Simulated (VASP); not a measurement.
# Ir (Fd-3m) in VASP: single point with PBE

Aim: the single point of Ir with PBE.

All numbers are computed with VASP 6.6.1; they aren't measurements. Logs are shortened: lines on timing, memory, paths and dates and some standing lists are left out, and cuts for length are marked.

### Step 1. The cell of the first run

Symmetry: Fd-3m, No. 227, cubic system. The conventional cell has a = 5.644 Å, b = 5.644 Å, c = 5.644 Å, α = 90.00°, β = 90.00°, γ = 90.00°. Within 3.2 Å of Ir (site symmetry -43m) lie 4 Ir at 2.44 Å.

This isn't the form of Ir at room conditions, which is fcc.

### Step 2. Single point, PBE

Input file INCAR:

```
PREC = Accurate ; ENCUT = 520
EDIFF = 1E-7 ; ISMEAR = -1
SIGMA = 0.06122561905347299 ; LREAL = F
LASPH = T ; NELM = 60
ALGO = Normal ; ISIF = 2
LWAVE = F ; LCHARG = F
GGA = PE ; NBANDS = 16
```

Input file KPOINTS:

```
regular mesh
0
Gamma
  34 34 34
```

Input file POSCAR:

```
Ir
1.0
    0.0000000000      2.8221645270      2.8221645270
    2.8221645270      0.0000000000      2.8221645270
    2.8221645270      2.8221645270      0.0000000000
Ir
2
Direct
    0.0000000000      0.0000000000      0.0000000000
    0.2500000000      0.2500000000      0.2500000000
```

Potentials or basis: VASP PAW PBE potentials, release 64 (Ir).

Started as:

```
$ cat potpaw_PBE.64/Ir/POTCAR > POTCAR
$ mpirun -np 1 vasp_std > vasp.out
```

OUTCAR:

```text
PREC = Accurate
   ENCUT = 520
   EDIFF = 1E-7
   ISMEAR = -1
   LREAL = F
   LASPH = T
   NELM = 60
   ISIF = 2
   GGA = PE

 ion  position               nearest neighbor table
   1  0.000  0.000  0.000-   2 2.44   2 2.44   2 2.44   2 2.44
   2  0.250  0.250  0.250-   1 2.44   1 2.44   1 2.44   1 2.44

  LATTYP: Found a face centered cubic cell.
 ALAT       =     5.6443290540

  Lattice vectors:

 A1 = (   0.0000000000,   2.8221645270,   2.8221645270)
 A2 = (   2.8221645270,   0.0000000000,   2.8221645270)
 A3 = (   2.8221645270,   2.8221645270,   0.0000000000)

Analysis of symmetry for initial positions (statically):
=====================================================================
 Subroutine PRICEL returns:
 Original cell was already a primitive cell.

 Routine SETGRP: Setting up the symmetry group for a
 face centered cubic supercell.

 Subroutine GETGRP returns: Found 48 space group operations
 (whereof 24 operations were pure point group operations)
 out of a pool of 48 trial point group operations.

The static configuration has the point symmetry T_d .
 The point group associated with its full space group is O_h .

Analysis of symmetry for dynamics (positions and initial velocities):
=====================================================================
 Subroutine PRICEL returns:
 Original cell was already a primitive cell.

 Routine SETGRP: Setting up the symmetry group for a
 face centered cubic supercell.

 Subroutine GETGRP returns: Found 48 space group operations
 (whereof 24 operations were pure point group operations)
 out of a pool of 48 trial point group operations.

The dynamic configuration has the point symmetry T_d .
 The point group associated with its full space group is O_h .

 Subroutine INISYM returns: Found 48 space group operations
 (whereof 24 operations are pure point group operations),
 and found     1 'primitive' translations

----------------------------------------------------------------------------------------

                                     Primitive cell

  volume of cell :      44.9549

  direct lattice vectors                    reciprocal lattice vectors
     0.000000000  2.822164527  2.822164527    -0.177168976  0.177168976  0.177168976
     2.822164527  0.000000000  2.822164527     0.177168976 -0.177168976  0.177168976
     2.822164527  2.822164527  0.000000000     0.177168976  0.177168976 -0.177168976

  length of vectors
     3.991143349  3.991143349  3.991143349     0.306865668  0.306865668  0.306865668

  position of ions in fractional coordinates (direct lattice)
     0.000000000  0.000000000  0.000000000
     0.250000000  0.250000000  0.250000000

  ion indices of the primitive-cell ions
   primitive index   ion index
                 1           1
                 2           2

----------------------------------------------------------------------------------------

 KPOINTS: regular mesh

Automatic generation of k-mesh.
 Grid dimensions read from file:
 generate k-points for:   34   34   34

 Generating k-lattice:

  Cartesian coordinates                     Fractional coordinates (reciprocal lattice)
    -0.005210852  0.005210852  0.005210852     0.029411765  0.000000000  0.000000000
     0.005210852 -0.005210852  0.005210852     0.000000000  0.029411765  0.000000000
     0.005210852  0.005210852 -0.005210852     0.000000000  0.000000000  0.029411765

  Length of vectors
     0.009025461  0.009025461  0.009025461

  Shift w.r.t. Gamma in fractional coordinates (k-lattice)
     0.000000000  0.000000000  0.000000000

 Subroutine IBZKPT returns following result:
 ===========================================

 Found   1059 irreducible k-points:

 Following reciprocal coordinates:
            Coordinates               Weight
  0.000000  0.000000  0.000000      1.000000
  0.029412  0.000000  0.000000      8.000000
  0.058824  0.000000  0.000000      8.000000
  0.088235  0.000000  0.000000      8.000000
  0.117647  0.000000  0.000000      8.000000
  0.147059  0.000000  0.000000      8.000000
[... 16 lines left out ...]
  0.147059  0.029412  0.000000     24.000000
  0.176471  0.029412  0.000000     24.000000
 [... further k-points ...]
   k-points           NKPTS =   1059   k-points in BZ     NKDIM =   1059   number of bands    NBANDS=     16
   number of dos      NEDOS =    301   number of ions     NIONS =      2
   total plane-waves  NPLWV =  27000
   dimension x,y,z NGX =    30 NGY =   30 NGZ =   30
   dimension x,y,z NGXF=    60 NGYF=   60 NGZF=   60
   ions per type =               2
   NGX,Y,Z   is equivalent  to a cutoff of  12.50, 12.50, 12.50 a.u.
   NGXF,Y,Z  is equivalent  to a cutoff of  24.99, 24.99, 24.99 a.u.
 SYSTEM =  unknown system
   PREC   = accura    normal or accurate (medium, high low for compatibility)
   ISTART =      0    job   : 0-new  1-cont  2-samecut
   ICHARG =      2    charge: 1-file 2-atom 10-const
   ISPIN  =      1    spin polarized calculation?
   LNONCOLLINEAR =      F non collinear calculations
   LSORBIT =      F    spin-orbit coupling
   LASPH  =      T    aspherical Exc in radial PAW
   ENCUT  =  520.0 eV  38.22 Ry    6.18 a.u.   7.42  7.42  7.42*2*pi/ulx,y,z
   NELM   =     60;   NELMIN=  2; NELMDL= -5     # of ELM steps
   EDIFF  = 0.1E-06   stopping-criterion for ELM
   LREAL  =      F    real-space projection
   EDIFFG = 0.1E-05   stopping-criterion for IOM
   NSW    =      0    number of steps for IOM
   IBRION =     -1    ionic relax: 0-MD 1-quasi-New 2-CG
   NFREE  =      0    steps in history (QN), initial steepest desc. (CG)
   ISIF   =      2    stress and relaxation
   ISYM   =      2    0-nonsym 1-usesym 2-fastsym
   POTIM  = 0.5000    time-step for ionic-motion
   TEBEG  =    0.0;   TEEND  =   0.0 temperature during run
   PSTRESS=    0.0 pullay stress
   NELECT =      18.0000    total number of electrons
   NUPDOWN=      -1.0000    fix difference up-down
   EMIN   =  10.00;   EMAX   =-10.00  energy-range for DOS
   EFERMI =   0.00;   METHOD = LEGACY
   ISMEAR =    -1;   SIGMA  =   0.06  broadening in eV -4-tet -1-fermi 0-gaus
   EFERMI_NEDOS =   21; number of points for ismear=-14 and -15
   IALGO  =     38    algorithm
   IMIX   =      4    mixing-type and parameters
     AMIX     =   0.40;   BMIX     =  1.00
     AMIX_MAG =   1.60;   BMIX_MAG =  1.00
  volume/ion in A,a.u.               =      22.48       151.69
  Fermi-wavevector in a.u.,A,eV,Ry     =   1.206628  2.280196 19.809412  1.455951
  Thomas-Fermi vector in A             =   2.342289
   LORBIT       =      0    0 simple, 1 ext, 2 COOP (PROOUT), +10 PAW based schemes
   GGA     = PE    functional components
   LHFCALC =     F    Hartree Fock is set to
   AEXX    =    0.0000 exact exchange contribution
   IVDW    =     0    specifies the selected vdW correction
   LEPSILON=     F    determine dielectric tensor
   LRPA    =     F    only Hartree local field effects (RPA)
 non-spin polarized calculation
  energy-cutoff  :      520.00
  volume of cell :       44.95
 maximum number of plane-waves:      1243
 NGX is ok and might be reduce to    30

 number of electron      18.0000001 magnetization

 Free energy of the ion-electron system (eV)
  ---------------------------------------------------
  ext. energy  EPLUGINS =         0.00000000
  ---------------------------------------------------
  free energy    TOTEN  =       -15.67599058 eV

  energy without entropy =      -15.64631336  energy(sigma->0) =      -15.66115197

 E-fermi :   4.7081     XC(G=0): -10.9433

 val. band max:        4.7071259366   @ k =   0.4706   0.1765   0.0588
 cond. band min:       4.7082064963   @ k =   0.4412   0.1765   0.0000
 fundamental gap:      0.0010805596
 Fermi energy:         4.7081111451

 k-point     1 :       0.0000    0.0000    0.0000
  band No.  band energies     occupation
      1      -2.9609      2.00000
      2      -0.0415      2.00000
      3      -0.0415      2.00000
      4       0.2805      2.00000
      5       0.2805      2.00000
      6       0.2805      2.00000
[... 8 lines left out ...]
     15      16.9203      0.00000
     16      16.9203      0.00000

 k-point     2 :       0.0294    0.0000    0.0000
  band No.  band energies     occupation
      1      -2.9465      2.00000
      2      -0.0581      2.00000
      3      -0.0581      2.00000
      4       0.2788      2.00000
      5       0.3025      2.00000
      6       0.3025      2.00000
[... 8 lines left out ...]
     15      16.8372      0.00000
     16      16.8372      0.00000

 k-point     3 :       0.0588    0.0000    0.0000
  band No.  band energies     occupation
      1      -2.9035      2.00000
      2      -0.0968      2.00000
      3      -0.0968      2.00000
      4       0.2739      2.00000
      5       0.3573      2.00000
      6       0.3573      2.00000
[... 8 lines left out ...]
     15      16.6200      0.00000
     16      16.6200      0.00000

 k-point     4 :       0.0882    0.0000    0.0000
  band No.  band energies     occupation
      1      -2.8327      2.00000
      2      -0.1416      2.00000
      3      -0.1416      2.00000
      4       0.2661      2.00000
      5       0.4274      2.00000
      6       0.4274      2.00000
[... 8 lines left out ...]
     15      16.3276      0.00000
     16      16.4616      0.00000
[... 324 lines left out ...]
 k-point    22 :       0.1176    0.0294    0.0000
  band No.  band energies     occupation
      1      -2.7578      2.00000
      2      -0.2368      2.00000
      3      -0.1060      2.00000
      4       0.2611      2.00000
      5       0.4228      2.00000
      6       0.5401      2.00000
[... 8 lines left out ...]
     15      16.3889      0.00000
     16      16.4800      0.00000

 k-point    23 :       0.1471    0.0294    0.0000
  band No.  band energies     occupation
      1      -2.6433      2.00000
      2      -0.2767      2.00000
      3      -0.1389      2.00000
      4       0.2490      2.00000
      5       0.4906      2.00000
      6       0.6153      2.00000
[... 8 lines left out ...]
     15      16.1188      0.00000
     16      16.5878      0.00000

 k-point    24 :       0.1765    0.0294    0.0000
  band No.  band energies     occupation
      1      -2.5055      2.00000
      2      -0.3071      2.00000
      3      -0.1642      2.00000
      4       0.2350      2.00000
      5       0.5511      2.00000
      6       0.6831      2.00000
[... 8 lines left out ...]
     15      15.7586      0.00000
     16      16.8302      0.00000

 [... further k-points ...]

------------------------ aborting loop because EDIFF is reached ----------------------------------------

  FORCE on cell =-STRESS in cart. coord.  units (eV):
  Direction    XX          YY          ZZ          XY          YZ          ZX
  --------------------------------------------------------------------------------------
  -------------------------------------------------------------------------------------
  Total       -1.9588785     -1.9588785     -1.9588785      0.0000000     -0.0000000      0.0000000
  in kB      -69.8137699    -69.8137699    -69.8137699      0.0000000     -0.0000000      0.0000000
  external PRESSURE =     -69.8137699 kB  Pullay stress =       0.0000000 kB

 VOLUME and BASIS-vectors are now :
 -----------------------------------------------------------------------------
  energy-cutoff  :      520.00
  volume of cell :       44.95
      direct lattice vectors                 reciprocal lattice vectors
     0.000000000  2.822164527  2.822164527    -0.177168976  0.177168976  0.177168976
     2.822164527  0.000000000  2.822164527     0.177168976 -0.177168976  0.177168976
     2.822164527  2.822164527  0.000000000     0.177168976  0.177168976 -0.177168976

 POSITION                                       TOTAL-FORCE (eV/Angst)
 -----------------------------------------------------------------------------------
      0.00000      0.00000      0.00000        -0.000000      0.000000      0.000000
      1.41108      1.41108      1.41108         0.000000     -0.000000     -0.000000
 -----------------------------------------------------------------------------------
    total drift:                                0.000000     -0.000000      0.000000

  FREE ENERGIE OF THE ION-ELECTRON SYSTEM (eV)
  ---------------------------------------------------
  free  energy   TOTEN  =       -15.6759905754 eV

  energy  without entropy=      -15.6463133623  energy(sigma->0) =      -15.66115197
```

It took 13 min on 1 thread of Intel Xeon Platinum 8488C (Sapphire Rapids), shared host; peak memory 0.71 GiB.

Results:

| Quantity | Value |
| --- | --- |
| Free energy | -15.6760 eV |
| Pressure | -7.0 GPa |
| Band gap on the k mesh | zero (bands 9 and 10 overlap by 1.55 eV) |

Caveat: the cell stands under tension; spin-orbit coupling is left out, which moves the levels of the heavy elements.
